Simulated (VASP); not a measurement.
# La5N (F-43m) in VASP: notebook

La5N is run at these levels: PBE; tasks: single point.

Program: VASP 6.6.1. These are calculated values, not measurements. Logs are shortened: lines on timing, memory, paths and dates and some standing lists are left out, and cuts for length are marked.

## 1. The cell of the first run

The structure is cubic, space group F-43m (No. 216). Conventional cell: a = 9.976 Å, b = 9.976 Å, c = 9.976 Å, α = 90.00°, β = 90.00°, γ = 90.00°. Within 3.1 Å of La (site symmetry 3m) lie 1 N at 2.31 Å. La (site symmetry -43m) has 12 La at 4.11 Å and 6 N at 4.99 Å within 5.4 Å. N (site symmetry -43m) has 4 La at 2.31 Å within 3.1 Å.

The cell was generated, and may not be a known phase.

## 2. Single point, PBE

INCAR reads:

```
ALGO = Normal
EDIFF = 1E-6
ENCUT = 600
GGA = PE
GGA_COMPAT = False
ISIF = 2
ISMEAR = 0
LASPH = True
LCHARG = True
LELF = True
LMAXMIX = 6
LREAL = False
LVHAR = True
LWAVE = False
NBANDS = 39
NELM = 200
PREC = Accurate
SIGMA = 0.2
```

KPOINTS reads:

```
k-points
0
Gamma
  3 3 3
```

POSCAR reads:

```
La5N
1.0
    0.0000000000      4.9878115244      4.9878115244
    4.9878115244      0.0000000000      4.9878115244
    4.9878115244      4.9878115244      0.0000000000
La N
5 1
Direct
    0.8663570934      0.8663570934      0.8663570934
    0.8663570934      0.8663570934      0.4009287197
    0.8663570934      0.4009287197      0.8663570934
    0.4009287197      0.8663570934      0.8663570934
    0.5000000000      0.5000000000      0.5000000000
    0.0000000000      0.0000000000      0.0000000000
```

Potentials or basis: VASP PAW PBE potentials, release 64 (La, N).

Run with:

```
$ cat potpaw_PBE.64/La/POTCAR potpaw_PBE.64/N/POTCAR > POTCAR
$ mpirun -np 1 vasp_std > vasp.out
```

OUTCAR:

```text
EDIFF = 1E-6
   ENCUT = 600
   GGA = PE
   ISIF = 2
   ISMEAR = 0
   LASPH = True
   LREAL = False
   NELM = 200
   PREC = Accurate

 ion  position               nearest neighbor table
   1  0.866  0.866  0.866-   6 2.31   3 3.28   4 3.28   2 3.28
   2  0.866  0.866  0.401-   6 2.31   3 3.28   4 3.28   1 3.28
   3  0.866  0.401  0.866-   6 2.31   2 3.28   4 3.28   1 3.28
   4  0.401  0.866  0.866-   6 2.31   2 3.28   3 3.28   1 3.28
   5  0.500  0.500  0.500-
   6  0.000  0.000  0.000-   2 2.31   3 2.31   4 2.31   1 2.31

  LATTYP: Found a face centered cubic cell.
 ALAT       =     9.9756230488

  Lattice vectors:

 A1 = (   0.0000000000,   4.9878115244,   4.9878115244)
 A2 = (   4.9878115244,   0.0000000000,   4.9878115244)
 A3 = (   4.9878115244,   4.9878115244,   0.0000000000)

Analysis of symmetry for initial positions (statically):
=====================================================================
 Subroutine PRICEL returns:
 Original cell was already a primitive cell.

 Routine SETGRP: Setting up the symmetry group for a
 face centered cubic supercell.

 Subroutine GETGRP returns: Found 24 space group operations
 (whereof 24 operations were pure point group operations)
 out of a pool of 48 trial point group operations.

The static configuration has the point symmetry T_d .

Analysis of symmetry for dynamics (positions and initial velocities):
=====================================================================
 Subroutine PRICEL returns:
 Original cell was already a primitive cell.

 Routine SETGRP: Setting up the symmetry group for a
 face centered cubic supercell.

 Subroutine GETGRP returns: Found 24 space group operations
 (whereof 24 operations were pure point group operations)
 out of a pool of 48 trial point group operations.

The dynamic configuration has the point symmetry T_d .

 Subroutine INISYM returns: Found 24 space group operations
 (whereof 24 operations are pure point group operations),
 and found     1 'primitive' translations

----------------------------------------------------------------------------------------

                                     Primitive cell

  volume of cell :     248.1762

  direct lattice vectors                    reciprocal lattice vectors
     0.000000000  4.987811524  4.987811524    -0.100244365  0.100244365  0.100244365
     4.987811524  0.000000000  4.987811524     0.100244365 -0.100244365  0.100244365
     4.987811524  4.987811524  0.000000000     0.100244365  0.100244365 -0.100244365

  length of vectors
     7.053830704  7.053830704  7.053830704     0.173628334  0.173628334  0.173628334

  position of ions in fractional coordinates (direct lattice)
     0.866357093  0.866357093  0.866357093
     0.866357093  0.866357093  0.400928720
     0.866357093  0.400928720  0.866357093
     0.400928720  0.866357093  0.866357093
     0.500000000  0.500000000  0.500000000
     0.000000000  0.000000000  0.000000000

  ion indices of the primitive-cell ions
   primitive index   ion index
                 1           1
                 2           2
                 3           3
                 4           4
                 5           5
                 6           6

----------------------------------------------------------------------------------------

 KPOINTS: k-points

Automatic generation of k-mesh.
 Grid dimensions read from file:
 generate k-points for:    3    3    3

 Generating k-lattice:

  Cartesian coordinates                     Fractional coordinates (reciprocal lattice)
    -0.033414788  0.033414788  0.033414788     0.333333333  0.000000000  0.000000000
     0.033414788 -0.033414788  0.033414788     0.000000000  0.333333333  0.000000000
     0.033414788  0.033414788 -0.033414788     0.000000000  0.000000000  0.333333333

  Length of vectors
     0.057876111  0.057876111  0.057876111

  Shift w.r.t. Gamma in fractional coordinates (k-lattice)
     0.000000000  0.000000000  0.000000000

 Subroutine IBZKPT returns following result:
 ===========================================

 Found      4 irreducible k-points:

 Following reciprocal coordinates:
            Coordinates               Weight
  0.000000  0.000000  0.000000      1.000000
  0.333333  0.000000  0.000000      8.000000
  0.333333  0.333333  0.000000      6.000000
 -0.333333  0.333333  0.000000     12.000000
   k-points           NKPTS =      4   k-points in BZ     NKDIM =      4   number of bands    NBANDS=     39
   number of dos      NEDOS =    301   number of ions     NIONS =      6
   total plane-waves  NPLWV = 175616
   dimension x,y,z NGX =    56 NGY =   56 NGZ =   56
   dimension x,y,z NGXF=   112 NGYF=  112 NGZF=  112
   ions per type =               5   1
   NGX,Y,Z   is equivalent  to a cutoff of  13.20, 13.20, 13.20 a.u.
   NGXF,Y,Z  is equivalent  to a cutoff of  26.40, 26.40, 26.40 a.u.
 SYSTEM =  unknown system
   PREC   = accura    normal or accurate (medium, high low for compatibility)
   ISTART =      0    job   : 0-new  1-cont  2-samecut
   ICHARG =      2    charge: 1-file 2-atom 10-const
   ISPIN  =      1    spin polarized calculation?
   LNONCOLLINEAR =      F non collinear calculations
   LSORBIT =      F    spin-orbit coupling
   LASPH  =      T    aspherical Exc in radial PAW
   ENCUT  =  600.0 eV  44.10 Ry    6.64 a.u.  14.09 14.09 14.09*2*pi/ulx,y,z
   NELM   =    200;   NELMIN=  2; NELMDL= -5     # of ELM steps
   EDIFF  = 0.1E-05   stopping-criterion for ELM
   LREAL  =      F    real-space projection
   EDIFFG = 0.1E-04   stopping-criterion for IOM
   NSW    =      0    number of steps for IOM
   IBRION =     -1    ionic relax: 0-MD 1-quasi-New 2-CG
   NFREE  =      0    steps in history (QN), initial steepest desc. (CG)
   ISIF   =      2    stress and relaxation
   ISYM   =      2    0-nonsym 1-usesym 2-fastsym
   POTIM  = 0.5000    time-step for ionic-motion
   TEBEG  =    0.0;   TEEND  =   0.0 temperature during run
   PSTRESS=    0.0 pullay stress
   NELECT =      60.0000    total number of electrons
   NUPDOWN=      -1.0000    fix difference up-down
   EMIN   =  10.00;   EMAX   =-10.00  energy-range for DOS
   EFERMI =   0.00;   METHOD = LEGACY
   ISMEAR =     0;   SIGMA  =   0.20  broadening in eV -4-tet -1-fermi 0-gaus
   EFERMI_NEDOS =   21; number of points for ismear=-14 and -15
   IALGO  =     38    algorithm
   IMIX   =      4    mixing-type and parameters
     AMIX     =   0.40;   BMIX     =  1.00
     AMIX_MAG =   1.60;   BMIX_MAG =  1.00
  volume/ion in A,a.u.               =      41.36       279.13
  Fermi-wavevector in a.u.,A,eV,Ry     =   1.019855  1.927247 14.151485  1.040105
  Thomas-Fermi vector in A             =   2.153392
   LORBIT       =      0    0 simple, 1 ext, 2 COOP (PROOUT), +10 PAW based schemes
   GGA     = PE    functional components
   LHFCALC =     F    Hartree Fock is set to
   AEXX    =    0.0000 exact exchange contribution
   IVDW    =     0    specifies the selected vdW correction
   LEPSILON=     F    determine dielectric tensor
   LRPA    =     F    only Hartree local field effects (RPA)
 non-spin polarized calculation
 Gauss-broadening in eV      SIGMA  =   0.20
  energy-cutoff  :      600.00
  volume of cell :      248.18
 maximum number of plane-waves:      8363
   NGX = 29   NGY = 29   NGZ = 29

 number of electron      59.9999996 magnetization

 Free energy of the ion-electron system (eV)
  ---------------------------------------------------
  ext. energy  EPLUGINS =         0.00000000
  ---------------------------------------------------
  free energy    TOTEN  =       -31.62060211 eV

  energy without entropy =      -31.37536501  energy(sigma->0) =      -31.49798356

 E-fermi :   5.3914     XC(G=0):  -8.3113

 val. band max:        5.3858828586   @ k =   0.3333   0.3333   0.0000
 cond. band min:       5.4337281569   @ k =  -0.3333   0.3333   0.0000
 fundamental gap:      0.0478452983
 Fermi energy:         5.3913804241

 k-point     1 :       0.0000    0.0000    0.0000
  band No.  band energies     occupation
      1     -27.8441      2.00000
      2     -27.5701      2.00000
      3     -27.2124      2.00000
      4     -27.2124      2.00000
      5     -27.2124      2.00000
      6     -13.6480      2.00000
[... 31 lines left out ...]
     38       6.6787      0.00000
     39       6.7042      0.00000

 k-point     2 :       0.3333    0.0000    0.0000
  band No.  band energies     occupation
      1     -27.8421      2.00000
      2     -27.5342      2.00000
      3     -27.2552      2.00000
      4     -27.2125      2.00000
      5     -27.2125      2.00000
      6     -13.3338      2.00000
[... 31 lines left out ...]
     38       6.7545      0.00000
     39       6.7842      0.00000

 k-point     3 :       0.3333    0.3333    0.0000
  band No.  band energies     occupation
      1     -27.8416      2.00000
      2     -27.5191      2.00000
      3     -27.2722      2.00000
      4     -27.2127      2.00000
      5     -27.2127      2.00000
      6     -13.1744      2.00000
[... 31 lines left out ...]
     38       6.6110      0.00000
     39       6.6126      0.00000

 k-point     4 :      -0.3333    0.3333    0.0000
  band No.  band energies     occupation
      1     -27.8410      2.00000
      2     -27.5017      2.00000
      3     -27.2919      2.00000
      4     -27.2127      2.00000
      5     -27.2127      2.00000
      6     -12.9531      2.00000
[... 31 lines left out ...]
     38       6.5624      0.00000
     39       6.7050      0.00000

------------------------ aborting loop because EDIFF is reached ----------------------------------------

  FORCE on cell =-STRESS in cart. coord.  units (eV):
  Direction    XX          YY          ZZ          XY          YZ          ZX
  --------------------------------------------------------------------------------------
  -------------------------------------------------------------------------------------
  Total       -0.0460583     -0.0460583     -0.0460583      0.0000000     -0.0000000      0.0000000
  in kB       -0.2973434     -0.2973434     -0.2973434      0.0000000     -0.0000000      0.0000000
  external PRESSURE =      -0.2973434 kB  Pullay stress =       0.0000000 kB

 VOLUME and BASIS-vectors are now :
 -----------------------------------------------------------------------------
  energy-cutoff  :      600.00
  volume of cell :      248.18
      direct lattice vectors                 reciprocal lattice vectors
     0.000000000  4.987811524  4.987811524    -0.100244365  0.100244365  0.100244365
     4.987811524  0.000000000  4.987811524     0.100244365 -0.100244365  0.100244365
     4.987811524  4.987811524  0.000000000     0.100244365  0.100244365 -0.100244365

 POSITION                                       TOTAL-FORCE (eV/Angst)
 -----------------------------------------------------------------------------------
      8.64245      8.64245      8.64245         0.017823      0.017823      0.017823
      6.32098      6.32098      8.64245        -0.017823     -0.017823      0.017823
      6.32098      8.64245      6.32098        -0.017823      0.017823     -0.017823
      8.64245      6.32098      6.32098         0.017823     -0.017823     -0.017823
      4.98781      4.98781      4.98781        -0.000000     -0.000000      0.000000
      0.00000      0.00000      0.00000        -0.000000     -0.000000      0.000000
 -----------------------------------------------------------------------------------
    total drift:                                0.000001      0.000001      0.000001

  FREE ENERGIE OF THE ION-ELECTRON SYSTEM (eV)
  ---------------------------------------------------
  free  energy   TOTEN  =       -31.6206021111 eV

  energy  without entropy=      -31.3753650124  energy(sigma->0) =      -31.49798356
```

Run time: 3.3 min. Hardware: 1 thread of Intel Xeon (Emerald Rapids), shared host; peak memory 0.43 GiB.

What came out:

```
Free energy            : -31.6206 eV
Pressure               : 0.0 GPa
Largest force          : 0.031 eV/Å
Band gap on the k mesh : zero (bands 30 and 31 overlap by 0.15 eV)
```

Forces in eV/Å, atoms in the order of the input:
```
La   0.018  0.018  0.018
La  -0.018 -0.018  0.018
La  -0.018  0.018 -0.018
La   0.018 -0.018 -0.018
La   0.000  0.000  0.000
N    0.000  0.000  0.000
```

Caveat: the k points lie up to 0.36 Å⁻¹ apart; spin-orbit coupling is left out, which moves the levels of the heavy elements.

## 3. Single point, PBE

This run uses another cell than the first one, of 41.05 Å³/atom.

INCAR reads:

```
SYSTEM = La5N
PREC     = Accurate       ! precision mode
ENCUT    = 600            ! plane-wave cutoff, eV
EDIFF    = 1E-6           ! SCF threshold, eV
ISMEAR   = 0              ! smearing method
SIGMA    = 0.2            ! smearing width, eV
LREAL    = .FALSE.        ! projectors in reciprocal space
LASPH    = .TRUE.         ! aspherical terms in the spheres
NELM     = 200            ! most SCF steps
ALGO     = Normal         ! electronic algorithm
ISIF     = 2              ! what is computed and relaxed
LWAVE    = .FALSE.        ! write WAVECAR
LCHARG   = .FALSE.        ! write CHGCAR
GGA      = PE             ! functional
NBANDS   = 39             ! bands
GGA_COMPAT= .FALSE.      
LMAXMIX  = 6              ! l up to which the mixer works
```

KPOINTS reads:

```
Automatic mesh
0
G
  3 3 3
  0 0 0
```

POSCAR reads:

```
La5N
1.0
    0.0000000000      4.9750573763      4.9750573763
    4.9750573763      0.0000000000      4.9750573763
    4.9750573763      4.9750573763      0.0000000000
La N
5 1
Direct
    0.6317305317      0.6317305317      0.6317305317
    0.6317305317      0.6317305317      0.1048084048
    0.6317305317      0.1048084048      0.6317305317
    0.1048084048      0.6317305317      0.6317305317
    0.2500000000      0.2500000000      0.2500000000
    0.5000000000      0.5000000000      0.5000000000
```

Potentials or basis: VASP PAW PBE potentials, release 64 (La, N).

Run with:

```
$ cat potpaw_PBE.64/La/POTCAR potpaw_PBE.64/N/POTCAR > POTCAR
$ mpirun -np 1 vasp_std > vasp.out
```

Wall time 2.4 min (1 thread of Intel Xeon (Emerald Rapids), shared host); peak memory 0.44 GiB.

The run converged. Its results:

```
Free energy            : -30.5995 eV
Pressure               : 0.7 GPa
Largest force          : 0.058 eV/Å
Band gap on the k mesh : zero (bands 30 and 31 overlap by 0.09 eV)
```

Forces on the atoms (eV/Å):
```
La  -0.033 -0.033 -0.033
La   0.033  0.033 -0.033
La   0.033 -0.033  0.033
La  -0.033  0.033  0.033
La   0.000  0.000  0.000
N    0.000  0.000  0.000
```

Levels at points of the mesh, in eV from the Fermi level:
```
           k point  band 26  band 27  band 28  band 29  band 30  band 31  band 32  band 33
(0.00, 0.00, 0.00)    -0.53    -0.53    -0.53    -0.11    -0.11    -0.07     0.08     0.08
```

Caveat: the k points lie up to 0.36 Å⁻¹ apart; spin-orbit coupling is left out, which moves the levels of the heavy elements.

The gap in the log of VASP goes by the Fermi energy; the results here count the filled bands.